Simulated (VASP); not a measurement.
# MoH5 (P6/mmm) in VASP: single point with PBE

Aim: the single point of MoH5 with PBE.

Program: VASP 6.6.1. These are calculated values, not measurements. Logs are shortened: lines on timing, memory, paths and dates and some standing lists are left out, and cuts for length are marked.

### Step 1. The cell of the first run

Symmetry: P6/mmm, No. 191, hexagonal system. The conventional cell has a = 2.587 Å, b = 2.587 Å, c = 6.588 Å, α = 90.00°, β = 90.00°, γ = 120.00°. Within 2.0 Å of H (site symmetry -6m2) lie 6 H at 1.49 Å. H (site symmetry 6mm) has 1 H at 1.46 Å and 1 Mo at 1.84 Å within 1.9 Å. Within 1.9 Å of H (site symmetry 6/mmm) lie 8 H at 1.46 to 1.49 Å. Mo (site symmetry 6/mmm) has 2 H at 1.84 Å within 2.4 Å.

The cell was generated, and may not be a known phase.

### Step 2. Single point, PBE, collinear spin

Contents of INCAR:

```
PREC = Accurate
ENCUT = 500
EDIFF = 1E-6
ISMEAR = 0
SIGMA = 0.1
LREAL = False
LASPH = True
NELM = 200
ALGO = Normal
ISIF = 2
LWAVE = False
LCHARG = False
ISPIN = 2
MAGMOM = 0 0 0 0 0 1
LORBIT = 11
LMAXMIX = 4
GGA = PE
NBANDS = 22
GGA_COMPAT = False
```

Contents of KPOINTS:

```
Automatic mesh
0
Gamma
  6 6 4
```

Contents of POSCAR:

```
MoH5
1.0
    2.5868806274      0.0000000000      0.0000000000
   -1.2934403137      2.2403043399      0.0000000000
    0.0000000000      0.0000000000      6.5877472435
H Mo
5 1
Direct
    0.3333333333      0.6666666667      0.5000000000
    0.6666666667      0.3333333333      0.5000000000
    0.0000000000      0.0000000000      0.2787577323
    0.0000000000      0.0000000000      0.7212422677
    0.0000000000      0.0000000000      0.5000000000
    0.0000000000      0.0000000000      0.0000000000
```

Potentials or basis: VASP PAW PBE potentials, release 64 (H, Mo_sv).

Command:

```sh
$ cat potpaw_PBE.64/H/POTCAR potpaw_PBE.64/Mo_sv/POTCAR > POTCAR
$ mpirun -np 1 vasp_std > vasp.out
```

OUTCAR:

```text
PREC = Accurate
   ENCUT = 500
   EDIFF = 1E-6
   ISMEAR = 0
   LREAL = False
   LASPH = True
   NELM = 200
   ISIF = 2
   ISPIN = 2
   LORBIT = 11
   GGA = PE

 ion  position               nearest neighbor table
   1  0.333  0.667  0.500-
   2  0.667  0.333  0.500-
   3  0.000  0.000  0.279-   6 1.84
   4  0.000  0.000  0.721-   6 1.84
   5  0.000  0.000  0.500-
   6  0.000  0.000  0.000-   3 1.84   4 1.84

  LATTYP: Found a hexagonal cell.
 ALAT       =     2.5868806274
 C/A-ratio  =     2.5465988549

  Lattice vectors:

 A1 = (   2.5868806274,   0.0000000000,   0.0000000000)
 A2 = (  -1.2934403137,   2.2403043399,   0.0000000000)
 A3 = (   0.0000000000,   0.0000000000,   6.5877472435)

Analysis of symmetry for initial positions (statically):
=====================================================================
 Subroutine PRICEL returns:
 Original cell was already a primitive cell.

 Routine SETGRP: Setting up the symmetry group for a
 hexagonal supercell.

 Subroutine GETGRP returns: Found 24 space group operations
 (whereof 24 operations were pure point group operations)
 out of a pool of 24 trial point group operations.

The static configuration has the point symmetry D_6h.

Analysis of symmetry for dynamics (positions and initial velocities):
=====================================================================
 Subroutine PRICEL returns:
 Original cell was already a primitive cell.

 Routine SETGRP: Setting up the symmetry group for a
 hexagonal supercell.

 Subroutine GETGRP returns: Found 24 space group operations
 (whereof 24 operations were pure point group operations)
 out of a pool of 24 trial point group operations.

The dynamic configuration has the point symmetry D_6h.

Analysis of structural, dynamic, and magnetic symmetry:
=====================================================================
 Subroutine PRICEL returns:
 Original cell was already a primitive cell.

 Routine SETGRP: Setting up the symmetry group for a
 hexagonal supercell.

 Subroutine GETGRP returns: Found 24 space group operations
 (whereof 24 operations were pure point group operations)
 out of a pool of 24 trial point group operations.

The overall configuration has the point symmetry D_6h.

 Subroutine INISYM returns: Found 24 space group operations
 (whereof 24 operations are pure point group operations),
 and found     1 'primitive' translations

----------------------------------------------------------------------------------------

                                     Primitive cell

  volume of cell :      38.1786

  direct lattice vectors                    reciprocal lattice vectors
     2.586880627  0.000000000  0.000000000     0.386565963  0.223183963  0.000000000
    -1.293440314  2.240304340  0.000000000     0.000000000  0.446367925  0.000000000
     0.000000000  0.000000000  6.587747243     0.000000000  0.000000000  0.151796959

  length of vectors
     2.586880627  2.586880627  6.587747243     0.446367925  0.446367925  0.151796959

  position of ions in fractional coordinates (direct lattice)
     0.333333333  0.666666667  0.500000000
     0.666666667  0.333333333  0.500000000
     0.000000000  0.000000000  0.278757732
     0.000000000  0.000000000  0.721242268
     0.000000000  0.000000000  0.500000000
     0.000000000  0.000000000  0.000000000

  ion indices of the primitive-cell ions
   primitive index   ion index
                 1           1
                 2           2
                 3           3
                 4           4
                 5           5
                 6           6

----------------------------------------------------------------------------------------

 KPOINTS: Automatic mesh

Automatic generation of k-mesh.
 Grid dimensions read from file:
 generate k-points for:    6    6    4

 Generating k-lattice:

  Cartesian coordinates                     Fractional coordinates (reciprocal lattice)
     0.064427660  0.037197327  0.000000000     0.166666667 -0.000000000  0.000000000
     0.000000000  0.074394654  0.000000000     0.000000000  0.166666667  0.000000000
     0.000000000  0.000000000  0.037949240     0.000000000  0.000000000  0.250000000

  Length of vectors
     0.074394654  0.074394654  0.037949240

  Shift w.r.t. Gamma in fractional coordinates (k-lattice)
     0.000000000  0.000000000  0.000000000

 Subroutine IBZKPT returns following result:
 ===========================================

 Found     21 irreducible k-points:

 Following reciprocal coordinates:
            Coordinates               Weight
  0.000000  0.000000  0.000000      1.000000
  0.166667 -0.000000  0.000000      6.000000
  0.333333  0.000000  0.000000      6.000000
  0.500000  0.000000  0.000000      3.000000
  0.166667  0.166667  0.000000      6.000000
  0.333333  0.166667  0.000000     12.000000
[... 13 lines left out ...]
  0.333333  0.166667  0.500000     12.000000
  0.333333  0.333333  0.500000      2.000000
   k-points           NKPTS =     21   k-points in BZ     NKDIM =     21   number of bands    NBANDS=     22
   number of dos      NEDOS =    301   number of ions     NIONS =      6
   total plane-waves  NPLWV =  19200
   dimension x,y,z NGX =    20 NGY =   20 NGZ =   48
   dimension x,y,z NGXF=    40 NGYF=   40 NGZF=   96
   ions per type =               5   1
   NGX,Y,Z   is equivalent  to a cutoff of  12.85, 12.85, 12.11 a.u.
   NGXF,Y,Z  is equivalent  to a cutoff of  25.71, 25.71, 24.23 a.u.
 SYSTEM =  unknown system
   PREC   = accura    normal or accurate (medium, high low for compatibility)
   ISTART =      0    job   : 0-new  1-cont  2-samecut
   ICHARG =      2    charge: 1-file 2-atom 10-const
   ISPIN  =      2    spin polarized calculation?
   LNONCOLLINEAR =      F non collinear calculations
   LSORBIT =      F    spin-orbit coupling
   LASPH  =      T    aspherical Exc in radial PAW
   ENCUT  =  500.0 eV  36.75 Ry    6.06 a.u.   4.72  4.72 12.01*2*pi/ulx,y,z
   NELM   =    200;   NELMIN=  2; NELMDL= -5     # of ELM steps
   EDIFF  = 0.1E-05   stopping-criterion for ELM
   LREAL  =      F    real-space projection
   EDIFFG = 0.1E-04   stopping-criterion for IOM
   NSW    =      0    number of steps for IOM
   IBRION =     -1    ionic relax: 0-MD 1-quasi-New 2-CG
   NFREE  =      0    steps in history (QN), initial steepest desc. (CG)
   ISIF   =      2    stress and relaxation
   ISYM   =      2    0-nonsym 1-usesym 2-fastsym
   POTIM  = 0.5000    time-step for ionic-motion
   TEBEG  =    0.0;   TEEND  =   0.0 temperature during run
   PSTRESS=    0.0 pullay stress
   NELECT =      19.0000    total number of electrons
   NUPDOWN=      -1.0000    fix difference up-down
   EMIN   =  10.00;   EMAX   =-10.00  energy-range for DOS
   EFERMI =   0.00;   METHOD = LEGACY
   ISMEAR =     0;   SIGMA  =   0.10  broadening in eV -4-tet -1-fermi 0-gaus
   EFERMI_NEDOS =   21; number of points for ismear=-14 and -15
   IALGO  =     38    algorithm
   IMIX   =      4    mixing-type and parameters
     AMIX     =   0.40;   BMIX     =  1.00
     AMIX_MAG =   1.60;   BMIX_MAG =  1.00
  volume/ion in A,a.u.               =       6.36        42.94
  Fermi-wavevector in a.u.,A,eV,Ry     =   1.297336  2.451610 22.899715  1.683082
  Thomas-Fermi vector in A             =   2.428735
   LORBIT       =     11    0 simple, 1 ext, 2 COOP (PROOUT), +10 PAW based schemes
   GGA     = PE    functional components
   LHFCALC =     F    Hartree Fock is set to
   AEXX    =    0.0000 exact exchange contribution
   IVDW    =     0    specifies the selected vdW correction
   LEPSILON=     F    determine dielectric tensor
   LRPA    =     F    only Hartree local field effects (RPA)
 spin polarized calculation
 Gauss-broadening in eV      SIGMA  =   0.10
  energy-cutoff  :      500.00
  volume of cell :       38.18
 maximum number of plane-waves:       985
 NGX is ok and might be reduce to    20

 number of electron      19.0000000 magnetization       0.0837685

 Free energy of the ion-electron system (eV)
  ---------------------------------------------------
  ext. energy  EPLUGINS =         0.00000000
  ---------------------------------------------------
  free energy    TOTEN  =       -22.06319866 eV

  energy without entropy =      -22.05196536  energy(sigma->0) =      -22.05758201

 E-fermi :   5.0863     XC(G=0): -10.8809

 val. band max:        5.0860697292   @ k =   0.1667  -0.0000   0.5000
 cond. band min:       5.1746617375   @ k =   0.1667  -0.0000   0.0000
 fundamental gap:      0.0885920082
 Fermi energy:         5.0863075171

 spin component 1

 k-point     1 :       0.0000    0.0000    0.0000
  band No.  band energies     occupation
      1     -56.4262      1.00000
      2     -30.4682      1.00000
      3     -29.3311      1.00000
      4     -29.3311      1.00000
      5      -7.5578      1.00000
      6      -0.8340      1.00000
[... 13 lines left out ...]
     20      25.7048      0.00000
     21      25.9334      0.00000

 k-point     2 :       0.1667   -0.0000    0.0000
  band No.  band energies     occupation
      1     -56.3258      1.00000
      2     -30.3805      1.00000
      3     -29.9064      1.00000
      4     -29.4600      1.00000
      5      -6.7661      1.00000
      6       0.2483      1.00000
[... 13 lines left out ...]
     20      22.4086      0.00000
     21      23.4964      0.00000
[... 414 lines left out ...]
      4     -30.1101      1.00000
      5      -2.0654      1.00000
      6       1.0404      1.00000
[... 13 lines left out ...]
     20      20.4841      0.00000
     21      23.3542      0.00000

 k-point    21 :       0.3333    0.3333    0.5000
  band No.  band energies     occupation
      1     -55.9595      1.00000
      2     -30.8636      1.00000
      3     -30.8636      1.00000
      4     -30.0643      1.00000
      5       0.5109      1.00000
      6       1.9150      1.00000
[... 13 lines left out ...]
     20      20.5422      0.00000
     21      20.5422      0.00000
 Fermi energy:         5.0863075171

 spin component 2

 k-point     1 :       0.0000    0.0000    0.0000
  band No.  band energies     occupation
      1     -56.3715      1.00000
      2     -30.4367      1.00000
      3     -29.2592      1.00000
      4     -29.2592      1.00000
      5      -7.5580      1.00000
      6      -0.7995      1.00000
[... 13 lines left out ...]
     20      25.7060      0.00000
     21      25.9349      0.00000

 k-point     2 :       0.1667   -0.0000    0.0000
  band No.  band energies     occupation
      1     -56.2713      1.00000
      2     -30.3491      1.00000
      3     -29.8341      1.00000
      4     -29.3879      1.00000
      5      -6.7663      1.00000
      6       0.2496      1.00000
[... 13 lines left out ...]
     20      22.4281      0.00000
     21      23.5132      0.00000
[... 414 lines left out ...]
      4     -30.0673      1.00000
      5      -2.0654      1.00000
      6       1.1014      1.00000
[... 13 lines left out ...]
     20      20.5318      0.00000
     21      23.3597      0.00000

 k-point    21 :       0.3333    0.3333    0.5000
  band No.  band energies     occupation
      1     -55.9059      1.00000
      2     -30.7903      1.00000
      3     -30.7903      1.00000
      4     -30.0334      1.00000
      5       0.5104      1.00000
      6       1.9247      1.00000
[... 13 lines left out ...]
     20      20.5760      0.00000
     21      20.5760      0.00000
 [bands above 21 left out]

------------------------ aborting loop because EDIFF is reached ----------------------------------------

  FORCE on cell =-STRESS in cart. coord.  units (eV):
  Direction    XX          YY          ZZ          XY          YZ          ZX
  --------------------------------------------------------------------------------------
  -------------------------------------------------------------------------------------
  Total        0.0165424      0.0165424     -0.0215003      0.0000000     -0.0000000      0.0000000
  in kB        0.6942066      0.6942066     -0.9022664      0.0000000     -0.0000000      0.0000000
  external PRESSURE =       0.1620489 kB  Pullay stress =       0.0000000 kB

 VOLUME and BASIS-vectors are now :
 -----------------------------------------------------------------------------
  energy-cutoff  :      500.00
  volume of cell :       38.18
      direct lattice vectors                 reciprocal lattice vectors
     2.586880627  0.000000000  0.000000000     0.386565963  0.223183963  0.000000000
    -1.293440314  2.240304340  0.000000000     0.000000000  0.446367925  0.000000000
     0.000000000  0.000000000  6.587747243     0.000000000  0.000000000  0.151796959

 POSITION                                       TOTAL-FORCE (eV/Angst)
 -----------------------------------------------------------------------------------
     -0.00000      1.49354      3.29387         0.000000     -0.000000      0.000000
      1.29344      0.74677      3.29387        -0.000000      0.000000      0.000000
      0.00000      0.00000      1.83639         0.000000      0.000000      0.007179
      0.00000      0.00000      4.75136        -0.000000     -0.000000     -0.007179
      0.00000      0.00000      3.29387        -0.000000      0.000000      0.000000
      0.00000      0.00000      0.00000        -0.000000      0.000000      0.000000
 -----------------------------------------------------------------------------------
    total drift:                               -0.000000      0.000000      0.000000

  FREE ENERGIE OF THE ION-ELECTRON SYSTEM (eV)
  ---------------------------------------------------
  free  energy   TOTEN  =       -22.0631986555 eV

  energy  without entropy=      -22.0519653585  energy(sigma->0) =      -22.05758201

 total charge

# of ion       s       p       d       tot
------------------------------------------
    1        0.408   0.019   0.000   0.427
    2        0.408   0.019   0.000   0.427
    3        0.494   0.012   0.000   0.506
    4        0.494   0.012   0.000   0.506
    5        0.386   0.030   0.000   0.416
    6        2.424   6.137   4.181  12.742
--------------------------------------------------
tot          4.613   6.230   4.181  15.024

 magnetization (x)

# of ion       s       p       d       tot
------------------------------------------
    1       -0.000   0.000   0.000  -0.000
    2       -0.000   0.000   0.000  -0.000
    3       -0.001   0.000   0.000  -0.000
    4       -0.001   0.000   0.000  -0.000
    5        0.000  -0.000   0.000   0.000
    6        0.000   0.001   0.081   0.082
--------------------------------------------------
tot         -0.001   0.001   0.081   0.081
```

It took 45 s on 1 thread of Intel Xeon 8481C, shared host; peak memory 0.17 GiB.

Results:

```
Free energy                                           : -22.0632 eV
Pressure                                              : 0.0 GPa
Largest force                                         : 0.007 eV/Å
Net moment                                            : 0.08 μB per cell
Site moments                                          : H -0.00, +0.00 (each value once); Mo +0.08 μB
Valence electrons inside the program's atomic spheres : H 0.43, 0.51, 0.42 (each value once); Mo 12.74
```

Forces on the atoms (eV/Å):
```
H    0.000  0.000  0.000
H    0.000  0.000  0.000
H    0.000  0.000  0.007
H    0.000  0.000 -0.007
H    0.000  0.000  0.000
Mo   0.000  0.000  0.000
```

Caveat: the k points lie up to 0.47 Å⁻¹ apart.
